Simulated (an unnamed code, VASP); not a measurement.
# Os3N: VASP beside the unnamed code

File INCAR:

```
SYSTEM = Os3N
PREC     = Accurate       ! precision mode
ENCUT    = 520            ! plane-wave cutoff, eV
EDIFF    = 1E-7           ! SCF threshold, eV
ISMEAR   = 0              ! smearing method
SIGMA    = 0.1            ! smearing width, eV
LREAL    = .FALSE.        ! projectors in reciprocal space
LASPH    = .TRUE.         ! aspherical terms in the spheres
NELM     = 150            ! most SCF steps
ALGO     = Fast           ! electronic algorithm
ISIF     = 2              ! what is computed and relaxed
LWAVE    = .FALSE.        ! write WAVECAR
LCHARG   = .FALSE.        ! write CHGCAR
ISPIN    = 2              ! spin polarisation
MAGMOM   = 1 1 1 1 1 1 0 0 ! initial moments
LORBIT   = 11             ! projections on sites
LMAXMIX  = 4              ! l up to which the mixer works
GGA      = PE             ! functional
NBANDS   = 43             ! bands
```

Contents of KPOINTS:

```
Automatic mesh
0
G
  6 6 4
  0 0 0
```

File POSCAR:

```
Os3N
1.0
    5.1568584809      0.0000000000      0.0000000000
   -2.5784292405      4.4659704482      0.0000000000
    0.0000000000      0.0000000000      4.1391745946
Os N
6 2
Direct
    0.8330000000      0.6660000000      0.2500000000
    0.1670000000      0.8330000000      0.7500000000
    0.3340000000      0.1670000000      0.2500000000
    0.1670000000      0.3340000000      0.7500000000
    0.8330000000      0.1670000000      0.2500000000
    0.6660000000      0.8330000000      0.7500000000
    0.3333333333      0.6666666667      0.2500000000
    0.6666666667      0.3333333333      0.7500000000
```

Input for the unnamed code:

```yaml
crystal:
  lattice:
    - [5.1568584809, 0.0, 0.0]
    - [-2.5784292405, 4.4659704482, 0.0]
    - [0.0, 0.0, 4.1391745946]
  atoms:
    - { symbol: Os, position: [0.833, 0.666, 0.25], spin: 1.0 }
    - { symbol: Os, position: [0.167, 0.833, 0.75], spin: 1.0 }
    - { symbol: Os, position: [0.334, 0.167, 0.25], spin: 1.0 }
    - { symbol: Os, position: [0.167, 0.334, 0.75], spin: 1.0 }
    - { symbol: Os, position: [0.833, 0.167, 0.25], spin: 1.0 }
    - { symbol: Os, position: [0.666, 0.833, 0.75], spin: 1.0 }
    - { symbol: "N", position: [0.3333333333, 0.6666666667, 0.25] }
    - { symbol: "N", position: [0.6666666667, 0.3333333333, 0.75] }
basis:
  ecutwfc: 420
kpoints:
  mp_grid: { grid: [6, 6, 4] }
hamiltonian:
  xc: pbe
scf:
  occupations: { method: gaussian, width: 0.1 }
  lower_state_search: "off"
output:
  forces: true
  stress: true
  eigenvalues: true
  populations: true
magnetization:
  spin_polarized: true
```

Alike in both runs: task single point; functional PBE; k mesh 6 × 6 × 4; occupations gaussian, width 0.1 eV; collinear spin.

|  | VASP | unnamed code |
| --- | --- | --- |
| version | VASP 6.6.1 | unnamed code |
| potentials or method | VASP PAW PBE potentials, release 64 (Os, N) | scalar-relativistic, plane waves, PAW |
| plane-wave cutoff (eV) | 520 | 420 |
| valence electrons in the cell | 58 | 106 |

```csv
,VASP,unnamed code,unnamed code less VASP
gap on the k mesh at the Fermi level (eV),none,none,-
rms of the force components (eV/Å),1.288,1.270,-0.0179
net moment per atom (μB),0.00,0.00,0.000
```

Atom by atom the forces differ by 0.018 eV/Å (rms over components). A gap of «none» marks a metal or a gap that the smearing closes. The functional is the same, so the differences come from potentials, cutoffs and numerics. VASP's potentials hold 58 valence electrons a cell and the unnamed code's 106, so a difference there can come from the potentials and not from the codes. The unnamed code's warnings: seeded moment not kept.

The k mesh is coarse, so the values compare programs but aren't converged. Spin-orbit coupling is off throughout.

Time and hardware:

- unnamed code: 25 s of wall time on 1 thread of an Arm Neoverse V2, started by `dft run input.yaml --threads 1 --pin off --max-ram 2560MiB --backend cpu --events-out ev --progress --plain --runs-dir out`.

Each time is that of a single run on a host shared with other jobs, which can slow it. A run may also have computed things that aren't shown. The unnamed code was a development build. These times show the scale of the cost.
